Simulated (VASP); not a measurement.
Al12O, 13 atoms in the cell. The cell holds a slab with vacuum, 13 atoms: a = 5.634 Å, b = 5.634 Å, c = 19.604 Å, α = 90.00°, β = 90.00°, γ = 90.00°. 

```yaml
Program: VASP 6.6.1
Task: single point
Functional: LDA
Potentials_or_basis: VASP PAW LDA potentials, release 64 (Al, O)
Cutoff: 520 eV
k_mesh: 5 × 5 × 1
Occupations: gaussian, width 0.1 eV
Spin: no spin polarisation
Dipole_correction: yes
Further_INCAR_settings: ALGO = Normal; EDIFF = 1e-07; NBANDS = 33
```

Potentials or basis: VASP PAW LDA potentials, release 64 (Al, O).

The run is started by

```console
$ cat potpaw_LDA.64/Al/POTCAR potpaw_LDA.64/O/POTCAR > POTCAR
$ mpirun -np 1 vasp_std > vasp.out
```

Hardware: 1 thread of Intel(R) Xeon(R) Platinum 8259CL CPU @ 2.50GHz (Skylake/Cascade Lake), on a shared host.

Problem. How long does it take, and how much memory?

Solution. Wall time 5.9 min on 1 thread of Intel(R) Xeon(R) Platinum 8259CL CPU @ 2.50GHz (Skylake/Cascade Lake), with other jobs on the host, peak memory 0.5 GiB. Counts: scf iterations 28, k points 9.
